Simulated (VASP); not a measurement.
# Sm3Ta (P6_3/mcm) in VASP: single point with PBE

Aim: the single point of Sm3Ta with PBE.

Everything below comes from runs of VASP 6.6.1. Logs are shortened: lines on timing, memory, paths and dates and some standing lists are left out, and cuts for length are marked.

## 1. The cell of the first run

Symmetry: P6_3/mcm, No. 193, hexagonal system. The conventional cell has a = 6.732 Å, b = 6.732 Å, c = 5.986 Å, α = 90.00°, β = 90.00°, γ = 120.00°. Within 4.1 Å of Sm (site symmetry m2m) lie 2 Ta at 3.06 Å and 10 Sm at 3.30 to 4.01 Å. Ta (site symmetry -3m) has 2 Ta at 2.99 Å and 6 Sm at 3.06 Å within 3.9 Å.

## 2. Single point, PBE

INCAR

```
PREC = Accurate
ENCUT = 500
EDIFF = 1E-6
ISMEAR = 0
SIGMA = 0.1
LREAL = F
LASPH = T
NELM = 200
ALGO = Normal
ISIF = 2
LWAVE = F
LCHARG = F
GGA = PE
NBANDS = 54
GGA_COMPAT = F
LMAXMIX = 6
```

KPOINTS

```
regular mesh
0
Gamma
  6 6 6
```

POSCAR

```
Sm3Ta
1.0
    6.7321715288      0.0000000000      0.0000000000
   -3.3660857644      5.8302315666      0.0000000000
    0.0000000000      0.0000000000      5.9855192411
Sm Ta
6 2
Direct
    0.3971896314      0.0000000000      0.2500000000
    0.3971896314      0.3971896314      0.7500000000
    0.0000000000      0.3971896314      0.2500000000
    0.6028103686      0.0000000000      0.7500000000
    0.6028103686      0.6028103686      0.2500000000
    0.0000000000      0.6028103686      0.7500000000
    0.0000000000      0.0000000000      0.0000000000
    0.0000000000      0.0000000000      0.5000000000
```

Potentials or basis: VASP PAW PBE potentials, release 64 (Sm_3, Ta_pv), 4f in core.

Command:

```sh
cat potpaw_PBE.64/Sm_3/POTCAR potpaw_PBE.64/Ta_pv/POTCAR > POTCAR
mpirun -np 1 vasp_std > vasp.out
```

OUTCAR:

```text
PREC = Accurate
   ENCUT = 500
   EDIFF = 1E-6
   ISMEAR = 0
   LREAL = F
   LASPH = T
   NELM = 200
   ISIF = 2
   GGA = PE

 ion  position               nearest neighbor table
   1  0.397  0.000  0.250-   7 3.06   8 3.06   4 3.30   4 3.30   5 3.57   3 3.57   5 3.57   3 3.57

   2  0.397  0.397  0.750-   7 3.06   8 3.06   5 3.30   5 3.30   6 3.57   6 3.57   4 3.57   4 3.57

   3  0.000  0.397  0.250-   7 3.06   8 3.06   6 3.30   6 3.30   5 3.57   5 3.57   1 3.57   1 3.57

   4  0.603  0.000  0.750-   7 3.06   8 3.06   1 3.30   1 3.30   2 3.57   6 3.57   2 3.57   6 3.57

   5  0.603  0.603  0.250-   7 3.06   8 3.06   2 3.30   2 3.30   3 3.57   3 3.57   1 3.57   1 3.57

   6  0.000  0.603  0.750-   7 3.06   8 3.06   3 3.30   3 3.30   2 3.57   2 3.57   4 3.57   4 3.57

   7  0.000  0.000  0.000-   8 2.99   8 2.99   1 3.06   4 3.06   5 3.06   6 3.06   3 3.06   2 3.06

   8  0.000  0.000  0.500-   7 2.99   7 2.99   1 3.06   4 3.06   5 3.06   6 3.06   3 3.06   2 3.06

  LATTYP: Found a hexagonal cell.
 ALAT       =     6.7321715288
 C/A-ratio  =     0.8890919097

  Lattice vectors:

 A1 = (   6.7321715288,   0.0000000000,   0.0000000000)
 A2 = (  -3.3660857644,   5.8302315666,   0.0000000000)
 A3 = (   0.0000000000,   0.0000000000,   5.9855192411)

Analysis of symmetry for initial positions (statically):
=====================================================================
 Subroutine PRICEL returns:
 Original cell was already a primitive cell.

 Routine SETGRP: Setting up the symmetry group for a
 hexagonal supercell.

 Subroutine GETGRP returns: Found 24 space group operations
 (whereof 12 operations were pure point group operations)
 out of a pool of 24 trial point group operations.

The static configuration has the point symmetry D_3d.
 The point group associated with its full space group is D_6h.

Analysis of symmetry for dynamics (positions and initial velocities):
=====================================================================
 Subroutine PRICEL returns:
 Original cell was already a primitive cell.

 Routine SETGRP: Setting up the symmetry group for a
 hexagonal supercell.

 Subroutine GETGRP returns: Found 24 space group operations
 (whereof 12 operations were pure point group operations)
 out of a pool of 24 trial point group operations.

The dynamic configuration has the point symmetry D_3d.
 The point group associated with its full space group is D_6h.

 Subroutine INISYM returns: Found 24 space group operations
 (whereof 12 operations are pure point group operations),
 and found     1 'primitive' translations

----------------------------------------------------------------------------------------

                                     Primitive cell

  volume of cell :     234.9323

  direct lattice vectors                    reciprocal lattice vectors
     6.732171529  0.000000000  0.000000000     0.148540481  0.085759887  0.000000000
    -3.366085764  5.830231567  0.000000000     0.000000000  0.171519774  0.000000000
     0.000000000  0.000000000  5.985519241     0.000000000  0.000000000  0.167069883

  length of vectors
     6.732171529  6.732171529  5.985519241     0.171519774  0.171519774  0.167069883

  position of ions in fractional coordinates (direct lattice)
     0.397189631  0.000000000  0.250000000
     0.397189631  0.397189631  0.750000000
     0.000000000  0.397189631  0.250000000
     0.602810369  0.000000000  0.750000000
     0.602810369  0.602810369  0.250000000
     0.000000000  0.602810369  0.750000000
     0.000000000  0.000000000  0.000000000
     0.000000000  0.000000000  0.500000000

  ion indices of the primitive-cell ions
   primitive index   ion index
                 1           1
                 2           2
                 3           3
                 4           4
                 5           5
                 6           6
                 7           7
                 8           8

----------------------------------------------------------------------------------------

 KPOINTS: regular mesh

Automatic generation of k-mesh.
 Grid dimensions read from file:
 generate k-points for:    6    6    6

 Generating k-lattice:

  Cartesian coordinates                     Fractional coordinates (reciprocal lattice)
     0.024756747  0.014293314  0.000000000     0.166666667  0.000000000  0.000000000
     0.000000000  0.028586629  0.000000000     0.000000000  0.166666667  0.000000000
     0.000000000  0.000000000  0.027844981     0.000000000  0.000000000  0.166666667

  Length of vectors
     0.028586629  0.028586629  0.027844981

  Shift w.r.t. Gamma in fractional coordinates (k-lattice)
     0.000000000  0.000000000  0.000000000

 Subroutine IBZKPT returns following result:
 ===========================================

 Found     28 irreducible k-points:

 Following reciprocal coordinates:
            Coordinates               Weight
  0.000000  0.000000  0.000000      1.000000
  0.166667 -0.000000  0.000000      6.000000
  0.333333  0.000000  0.000000      6.000000
  0.500000 -0.000000  0.000000      3.000000
  0.166667  0.166667  0.000000      6.000000
  0.333333  0.166667  0.000000     12.000000
[... 16 lines left out ...]
  0.166667 -0.000000  0.500000      6.000000
  0.333333  0.000000  0.500000      6.000000
 [... further k-points ...]
   k-points           NKPTS =     28   k-points in BZ     NKDIM =     28   number of bands    NBANDS=     54
   number of dos      NEDOS =    301   number of ions     NIONS =      8
   total plane-waves  NPLWV = 120000
   dimension x,y,z NGX =    50 NGY =   50 NGZ =   48
   dimension x,y,z NGXF=   100 NGYF=  100 NGZF=   96
   ions per type =               6   2
   NGX,Y,Z   is equivalent  to a cutoff of  12.35, 12.35, 13.33 a.u.
   NGXF,Y,Z  is equivalent  to a cutoff of  24.69, 24.69, 26.66 a.u.
 SYSTEM =  unknown system
   PREC   = accura    normal or accurate (medium, high low for compatibility)
   ISTART =      0    job   : 0-new  1-cont  2-samecut
   ICHARG =      2    charge: 1-file 2-atom 10-const
   ISPIN  =      1    spin polarized calculation?
   LNONCOLLINEAR =      F non collinear calculations
   LSORBIT =      F    spin-orbit coupling
   LASPH  =      T    aspherical Exc in radial PAW
   ENCUT  =  500.0 eV  36.75 Ry    6.06 a.u.  12.27 12.27 10.91*2*pi/ulx,y,z
   NELM   =    200;   NELMIN=  2; NELMDL= -5     # of ELM steps
   EDIFF  = 0.1E-05   stopping-criterion for ELM
   LREAL  =      F    real-space projection
   EDIFFG = 0.1E-04   stopping-criterion for IOM
   NSW    =      0    number of steps for IOM
   IBRION =     -1    ionic relax: 0-MD 1-quasi-New 2-CG
   NFREE  =      0    steps in history (QN), initial steepest desc. (CG)
   ISIF   =      2    stress and relaxation
   ISYM   =      2    0-nonsym 1-usesym 2-fastsym
   POTIM  = 0.5000    time-step for ionic-motion
   TEBEG  =    0.0;   TEEND  =   0.0 temperature during run
   PSTRESS=    0.0 pullay stress
   NELECT =      88.0000    total number of electrons
   NUPDOWN=      -1.0000    fix difference up-down
   EMIN   =  10.00;   EMAX   =-10.00  energy-range for DOS
   EFERMI =   0.00;   METHOD = LEGACY
   ISMEAR =     0;   SIGMA  =   0.10  broadening in eV -4-tet -1-fermi 0-gaus
   EFERMI_NEDOS =   21; number of points for ismear=-14 and -15
   IALGO  =     38    algorithm
   IMIX   =      4    mixing-type and parameters
     AMIX     =   0.40;   BMIX     =  1.00
     AMIX_MAG =   1.60;   BMIX_MAG =  1.00
  volume/ion in A,a.u.               =      29.37       198.18
  Fermi-wavevector in a.u.,A,eV,Ry     =   1.180107  2.230079 18.948194  1.392653
  Thomas-Fermi vector in A             =   2.316406
   LORBIT       =      0    0 simple, 1 ext, 2 COOP (PROOUT), +10 PAW based schemes
   GGA     = PE    functional components
   LHFCALC =     F    Hartree Fock is set to
   AEXX    =    0.0000 exact exchange contribution
   IVDW    =     0    specifies the selected vdW correction
   LEPSILON=     F    determine dielectric tensor
   LRPA    =     F    only Hartree local field effects (RPA)
 non-spin polarized calculation
 Gauss-broadening in eV      SIGMA  =   0.10
  energy-cutoff  :      500.00
  volume of cell :      234.93
 maximum number of plane-waves:      6012
 NGX is ok and might be reduce to    50
   NGX = 25   NGY = 25   NGZ = 21

 number of electron      88.0000002 magnetization

 Free energy of the ion-electron system (eV)
  ---------------------------------------------------
  ext. energy  EPLUGINS =         0.00000000
  ---------------------------------------------------
  free energy    TOTEN  =       -48.58136791 eV

  energy without entropy =      -48.51128225  energy(sigma->0) =      -48.54632508

 E-fermi :   3.3268     XC(G=0): -10.2718

 val. band max:        3.3258813133   @ k =   0.3333   0.3333   0.1667
 cond. band min:       3.3415541888   @ k =   0.3333   0.0000   0.0000
 fundamental gap:      0.0156728756
 Fermi energy:         3.3268038553

 k-point     1 :       0.0000    0.0000    0.0000
  band No.  band energies     occupation
      1     -37.5029      2.00000
      2     -37.4336      2.00000
      3     -37.4336      2.00000
      4     -37.3915      2.00000
      5     -37.3490      2.00000
      6     -37.3490      2.00000
[... 46 lines left out ...]
     53       5.0095      0.00000
     54       5.1343      0.00000

 k-point     2 :       0.1667   -0.0000    0.0000
  band No.  band energies     occupation
      1     -37.4992      2.00000
      2     -37.4380      2.00000
      3     -37.4343      2.00000
      4     -37.3886      2.00000
      5     -37.3512      2.00000
      6     -37.3485      2.00000
[... 46 lines left out ...]
     53       5.0323      0.00000
     54       5.0730      0.00000
[... 1195 lines left out ...]
     53       4.9557      0.00000
     54       4.9557      0.00000

 k-point    24 :       0.3333    0.0000    0.5000
  band No.  band energies     occupation
      1     -37.4357      2.00000
      2     -37.4357      2.00000
      3     -37.4034      2.00000
      4     -37.4034      2.00000
      5     -37.3917      2.00000
      6     -37.3917      2.00000
[... 46 lines left out ...]
     53       4.9449      0.00000
     54       4.9450      0.00000

 [... further k-points ...]

------------------------ aborting loop because EDIFF is reached ----------------------------------------

  FORCE on cell =-STRESS in cart. coord.  units (eV):
  Direction    XX          YY          ZZ          XY          YZ          ZX
  --------------------------------------------------------------------------------------
  -------------------------------------------------------------------------------------
  Total        0.3864569      0.3864569      0.3839686     -0.0000000      0.0000000      0.0000000
  in kB        2.6355350      2.6355350      2.6185660     -0.0000000      0.0000000      0.0000000
  external PRESSURE =       2.6298787 kB  Pullay stress =       0.0000000 kB

 VOLUME and BASIS-vectors are now :
 -----------------------------------------------------------------------------
  energy-cutoff  :      500.00
  volume of cell :      234.93
      direct lattice vectors                 reciprocal lattice vectors
     6.732171529  0.000000000  0.000000000     0.148540481  0.085759887  0.000000000
    -3.366085764  5.830231567  0.000000000     0.000000000  0.171519774  0.000000000
     0.000000000  0.000000000  5.985519241     0.000000000  0.000000000  0.167069883

 POSITION                                       TOTAL-FORCE (eV/Angst)
 -----------------------------------------------------------------------------------
      2.67395      0.00000      1.49638         0.010352     -0.000000     -0.000000
      1.33697      2.31571      4.48914         0.005176      0.008965     -0.000000
     -1.33697      2.31571      1.49638        -0.005176      0.008965      0.000000
      4.05822      0.00000      4.48914        -0.010352     -0.000000      0.000000
      2.02911      3.51452      1.49638        -0.005176     -0.008965      0.000000
     -2.02911      3.51452      4.48914         0.005176     -0.008965     -0.000000
      0.00000      0.00000      0.00000         0.000000     -0.000000     -0.000000
      0.00000      0.00000      2.99276         0.000000     -0.000000     -0.000000
 -----------------------------------------------------------------------------------
    total drift:                                0.000000      0.000000     -0.000000

  FREE ENERGIE OF THE ION-ELECTRON SYSTEM (eV)
  ---------------------------------------------------
  free  energy   TOTEN  =       -48.5813679148 eV

  energy  without entropy=      -48.5112822472  energy(sigma->0) =      -48.54632508
```

It took 2.5 min on 1 thread of Intel Xeon 6975P-C (Granite Rapids), shared host; peak memory 0.49 GiB.

What came out:

* Free energy: -48.5814 eV
* Pressure: 0.3 GPa
* Largest force: 0.010 eV/Å
* Band gap on the k mesh: zero (bands 44 and 45 overlap by 0.28 eV)

Forces in eV/Å, atoms in the order of the input:
```
Sm   0.010  0.000  0.000
Sm   0.005  0.009  0.000
Sm  -0.005  0.009  0.000
Sm  -0.010  0.000  0.000
Sm  -0.005 -0.009  0.000
Sm   0.005 -0.009  0.000
Ta   0.000  0.000  0.000
Ta   0.000  0.000  0.000
```

Caveat: spin-orbit coupling is left out, which moves the levels of the heavy elements; the 4f electrons are frozen in the core, so they carry no moment and show no levels.
